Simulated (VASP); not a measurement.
# Mg3NiS4 (P4/mmm) in VASP: notebook, part 3 of 3

VASP 6.6.1. Earlier steps stand in the parts before.

### 4 Relaxation of shape and atoms at fixed volume, PBE (15.22 Å³/atom)

INCAR reads:

```
PREC = Accurate
ENCUT = 600
EDIFF = 1E-7
ISMEAR = 0
SIGMA = 0.1
LREAL = False
LASPH = True
NELM = 60
ALGO = Normal
ISIF = 4
LWAVE = False
LCHARG = False
GGA = PE
IBRION = 2
NSW = 50
EDIFFG = -0.01
```

KPOINTS reads:

```
regular mesh
0
Gamma
  10 10 4
```

POSCAR reads:

```
Mg3NiS4
1.0
    3.5240761493      0.0000000000      0.0000000000
    0.0000000000      3.5240761493      0.0000000000
    0.0000000000      0.0000000000      9.8043274188
Mg Ni S
3 1 4
Direct
    0.0000000000      0.0000000000      0.7563052430
    0.0000000000      0.0000000000      0.2436947570
    0.5000000000      0.5000000000      0.5000000000
    0.5000000000      0.5000000000      0.0000000000
    0.0000000000      0.0000000000      0.0000000000
    0.5000000000      0.5000000000      0.2349020605
    0.0000000000      0.0000000000      0.5000000000
    0.5000000000      0.5000000000      0.7650979395
```

Potentials or basis: VASP PAW PBE potentials, release 64 (Mg, Ni, S).

The run is started by

```console
> cat potpaw_PBE.64/Mg/POTCAR potpaw_PBE.64/Ni/POTCAR potpaw_PBE.64/S/POTCAR > POTCAR
> mpirun -np 1 vasp_std > vasp.out
```

OUTCAR:

```text
PREC = Accurate
   ENCUT = 600
   EDIFF = 1E-7
   ISMEAR = 0
   LREAL = False
   LASPH = True
   NELM = 60
   ISIF = 4
   GGA = PE
   IBRION = 2
   NSW = 50
   EDIFFG = -0.01

 ion  position               nearest neighbor table
   1  0.000  0.000  0.756-   5 2.39   8 2.49   8 2.49   8 2.49   8 2.49   7 2.51   3 3.54   3 3.54
                             3 3.54   3 3.54
   2  0.000  0.000  0.244-   5 2.39   6 2.49   6 2.49   6 2.49   6 2.49   7 2.51   3 3.54   3 3.54
                             3 3.54   3 3.54
   3  0.500  0.500  0.500-   7 2.49   7 2.49   7 2.49   7 2.49   8 2.60   6 2.60   2 3.54   2 3.54
                             1 3.54   2 3.54   1 3.54   1 3.54   2 3.54   1 3.54
   4  0.500  0.500  0.000-   6 2.30   8 2.30   5 2.49   5 2.49   5 2.49   5 2.49
   5  0.000  0.000  0.000-   1 2.39   2 2.39   4 2.49   4 2.49   4 2.49   4 2.49
   6  0.500  0.500  0.235-   4 2.30   2 2.49   2 2.49   2 2.49   2 2.49   3 2.60
   7  0.000  0.000  0.500-   3 2.49   3 2.49   3 2.49   3 2.49   1 2.51   2 2.51
   8  0.500  0.500  0.765-   4 2.30   1 2.49   1 2.49   1 2.49   1 2.49   3 2.60

  LATTYP: Found a simple tetragonal cell.
 ALAT       =     3.5240761493
 C/A-ratio  =     2.7820986277

  Lattice vectors:

 A1 = (   3.5240761493,   0.0000000000,   0.0000000000)
 A2 = (   0.0000000000,   3.5240761493,   0.0000000000)
 A3 = (   0.0000000000,   0.0000000000,   9.8043274188)

Analysis of symmetry for initial positions (statically):
=====================================================================
 Subroutine PRICEL returns:
 Original cell was already a primitive cell.

 Routine SETGRP: Setting up the symmetry group for a
 simple tetragonal supercell.

 Subroutine GETGRP returns: Found 16 space group operations
 (whereof 16 operations were pure point group operations)
 out of a pool of 16 trial point group operations.

The static configuration has the point symmetry D_4h.

Analysis of symmetry for dynamics (positions and initial velocities):
[... 148 lines left out ...]
   GGA     = PE    functional components
   LHFCALC =     F    Hartree Fock is set to
   AEXX    =    0.0000 exact exchange contribution
   IVDW    =     0    specifies the selected vdW correction
   LEPSILON=     F    determine dielectric tensor
   LRPA    =     F    only Hartree local field effects (RPA)
 conjugate gradient relaxation of ions
 non-spin polarized calculation
 Gauss-broadening in eV      SIGMA  =   0.10
  energy-cutoff  :      600.00
  volume of cell :      121.76
 maximum number of plane-waves:      4086
   NGX = 15   NGY = 15   NGZ = 39

--------------------------------------- Ionic step        1  -------------------------------------------

 number of electron      39.9999999 magnetization

 Free energy of the ion-electron system (eV)
  ---------------------------------------------------
  ext. energy  EPLUGINS =         0.00000000
  ---------------------------------------------------
  free energy    TOTEN  =       -34.67499448 eV

  energy without entropy =      -34.66616822  energy(sigma->0) =      -34.67058135

------------------------ aborting loop because EDIFF is reached ----------------------------------------

  FORCE on cell =-STRESS in cart. coord.  units (eV):
  Direction    XX          YY          ZZ          XY          YZ          ZX
  --------------------------------------------------------------------------------------
  -------------------------------------------------------------------------------------
  Total        6.8336269      6.8336269      7.0982228      0.0000000      0.0000000     -0.0000000
  in kB       89.9194147     89.9194147     93.4010658      0.0000000      0.0000000     -0.0000000
  external PRESSURE =      91.0799651 kB  Pullay stress =       0.0000000 kB
[... 113 lines left out ...]
--------------------------------------- Ionic step        4  -------------------------------------------

 number of electron      39.9999999 magnetization

 Free energy of the ion-electron system (eV)
  ---------------------------------------------------
  ext. energy  EPLUGINS =         0.00000000
  ---------------------------------------------------
  free energy    TOTEN  =       -34.67616673 eV

  energy without entropy =      -34.66723884  energy(sigma->0) =      -34.67170278

 E-fermi :   6.6551     XC(G=0): -10.5204

 val. band max:        6.6491003212   @ k =   0.4000   0.3000   0.5000
 cond. band min:       6.7029363291   @ k =   0.5000   0.2000   0.0000
 fundamental gap:      0.0538360079
 Fermi energy:         6.6550846965

 k-point     1 :       0.0000    0.0000    0.0000
  band No.  band energies     occupation
      1      -8.2951      2.00000
      2      -7.4184      2.00000
      3      -7.2993      2.00000
      4      -6.0114      2.00000
      5       0.3728      2.00000
      6       1.7691      2.00000
[... 661 lines left out ...]
     24      10.9912      0.00000
     25      11.1561      0.00000

 [... further k-points ...]

------------------------ aborting loop because EDIFF is reached ----------------------------------------

  FORCE on cell =-STRESS in cart. coord.  units (eV):
  Direction    XX          YY          ZZ          XY          YZ          ZX
  --------------------------------------------------------------------------------------
  -------------------------------------------------------------------------------------
  Total        6.8841633      6.8841633      6.8052007      0.0000000     -0.0000000     -0.0000000
  in kB       90.5843911     90.5843911     89.5453726      0.0000000     -0.0000000     -0.0000000
  external PRESSURE =      90.2380516 kB  Pullay stress =       0.0000000 kB
[... 23 lines left out ...]
  FREE ENERGIE OF THE ION-ELECTRON SYSTEM (eV)
  ---------------------------------------------------
  free  energy   TOTEN  =       -34.6761667291 eV

  energy  without entropy=      -34.6672388396  energy(sigma->0) =      -34.67170278

 reached required accuracy - stopping structural energy minimisation
```

It took 14 min on 1 thread of Intel Xeon Platinum 8259CL at 2.50GHz (Skylake/Cascade Lake), shared host; peak memory 0.4 GiB.

Results:

- Free energy: -34.6762 eV
- Energy gained by relaxing: 0.1 meV/atom
- Ionic steps: 4
- Pressure after relaxing: 9.0 GPa
- Largest force after relaxing: 0.005 eV/Å
- Band gap on the k mesh: zero (bands 20 and 21 overlap by 1.69 eV)

Forces on the atoms (eV/Å):
```
Mg   0.000  0.000 -0.004
Mg   0.000  0.000  0.004
Mg   0.000  0.000  0.000
Ni   0.000  0.000  0.000
S    0.000  0.000  0.000
S    0.000  0.000  0.005
S    0.000  0.000  0.000
S    0.000  0.000 -0.005
```

Step by step:
```tsv
step	energy change (eV)	largest force (eV/Å)	pressure (GPa)	volume (Å³)
1	0.0000	0.0726	9.11	121.76
2	-0.0008	0.0416	9.07	121.76
3	-0.0010	0.0219	9.06	121.76
4	-0.0012	0.0054	9.02	121.76
```

Final structure:
```
CELL_PARAMETERS angstrom
3.52232 0.00000 0.00000
0.00000 3.52232 0.00000
0.00000 0.00000 9.81412
ATOMIC_POSITIONS crystal
Mg 0.00000 0.00000 0.75562
Mg 0.00000 0.00000 0.24438
Mg 0.50000 0.50000 0.50000
Ni 0.50000 0.50000 0.00000
S 0.00000 0.00000 0.00000
S 0.50000 0.50000 0.23571
S 0.00000 0.00000 0.50000
S 0.50000 0.50000 0.76429
```

Levels at points of the mesh, in eV from the Fermi level:
```
           k point  band 18  band 19  band 20  band 21  band 22  band 23
(0.00, 0.00, 0.00)    -1.18    -1.10    -1.10    -0.83     1.58     2.84
(0.50, 0.00, 0.00)    -1.01    -0.97     0.70     1.27     3.42     3.43
(0.50, 0.50, 0.00)    -1.67    -1.25    -1.12    -0.99     1.40     1.89
(0.00, 0.00, 0.50)    -1.37    -0.97    -0.97    -0.57     2.23     2.39
(0.50, 0.00, 0.50)    -1.01    -0.99     0.26     1.27     4.02     4.25
(0.50, 0.50, 0.50)    -1.53    -1.17    -1.12    -0.98     2.26     2.97
```

Caveat: the run has no spin polarisation. Spin polarisation is off, so any magnetic state and its effect on volume and gap are missing.

### 5 The runs side by side

| task | cell | cutoff (eV) | gap on the mesh (eV) | pressure (GPa) | largest force (eV/Å) |
| --- | --- | --- | --- | --- | --- |
| single point | a = 3.524, b = 3.524, c = 9.807 Å, 8 atoms, atomic positions A | 520 | none | 9.0 | 0.03 |
| single point | a = 3.600, b = 3.600, c = 10.013 Å, 8 atoms, atomic positions B | 520 | none | 2.4 | 0.03 |
| relaxation of shape and atoms at fixed volume | relaxed from a = 3.524, b = 3.524, c = 9.804 Å, 8 atoms, atomic positions C | 600 | none | 9.0 | 0.01 |

Alike in all rows: level PBE; potentials or basis VASP PAW PBE potentials, release 64 (Mg, Ni, S); no spin polarisation; k mesh 10 × 10 × 4; smearing gaussian 0.1 eV.

Caveats: the run has no spin polarisation; the cell stands under pressure (at least some runs).

Total energies depend on the potentials used, so only differences within one code and one set of settings carry meaning.

The gap in the log of VASP goes by the Fermi energy; the results here count the filled bands.